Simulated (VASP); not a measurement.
The system is B3C2.

```
B C
1.0
     3.94627    0.00000    0.00000
    -1.97314    3.41757    0.00000
     0.00000    0.00000    4.31699
B C
3 2
Direct
  0.50000 0.00000 0.00000
  0.00000 0.50000 0.00000
  0.50000 0.50000 0.00000
  0.33333 0.66667 0.00000
  0.66667 0.33333 0.00000
```

The cell was generated, and may not be a known phase.

| Property | Result |
| --- | --- |
| Program | VASP 6.6.1 |
| Task | relaxation of cell and atoms |
| Functional | PBE |
| Potentials or basis | VASP PAW PBE potentials, release 64 (B_h, C_h) |
| Cutoff | 1300 eV |
| k mesh | 6 × 6 × 4 |
| Occupations | gaussian, width 0.1 eV |
| Spin | no spin polarisation |

At the start: pressure 162.2 GPa; volume 11.64 Å³/atom.

Where does the relaxation end?

Over 8 steps the energy falls by 3946.3 meV/atom and the volume is 19.11 Å³/atom (+64.1 %); space group P6/mmm (No. 191, to 0.1 Å) before and after.

Step by step:
| step | energy change (eV) | largest force (eV/Å) | pressure (GPa) | volume (Å³) |
| --- | --- | --- | --- | --- |
| 1 | 0.0000 | 0.0000 | 162.23 | 58.22 |
| 2 | -2.3758 | 0.0000 | -14.30 | 199.36 |
| 3 | -19.2527 | 0.0000 | -9.97 | 104.50 |
| 4 | -19.6429 | 0.0000 | -4.74 | 99.28 |
| 5 | -19.7313 | 0.0000 | 0.35 | 95.30 |
| 6 | -19.7290 | 0.0000 | -0.81 | 96.13 |
| 7 | -19.7291 | 0.0000 | 0.95 | 94.96 |
| 8 | -19.7316 | 0.0000 | 0.07 | 95.54 |

Final structure:
```yaml
crystal:
  lattice:
    - [5.05934, 0.00000, 0.00000]
    - [-2.52967, 4.38152, 0.00000]
    - [0.00000, 0.00000, 4.30975]
  atoms:
    - { symbol: B, position: [0.50000, 0.00000, 0.00000] }
    - { symbol: B, position: [0.00000, 0.50000, 0.00000] }
    - { symbol: B, position: [0.50000, 0.50000, 0.00000] }
    - { symbol: C, position: [0.33333, 0.66667, 0.00000] }
    - { symbol: C, position: [0.66667, 0.33333, 0.00000] }
```

Caveat: the k points lie up to 0.36 Å⁻¹ apart in the final cell, too coarse for converged energies and pressures of a metal; the volume moved by over 15 % at a fixed basis, so the end points are rough; this functional lacks dispersion, which binds layers or chains, so the pressure and a relaxed spacing across them are unreliable; an odd number of electrons without spin polarisation forces a metal; a magnetic or distorted state may lie lower.

The PBE cell relaxation behind this (5 atoms in its input) took 7 min of wall time on one MPI rank of Intel Xeon Platinum 8259CL (Skylake/Cascade Lake). Launch command: `mpirun -np 1 vasp_std > vasp.out`. The host was shared with other jobs, which can slow a run.
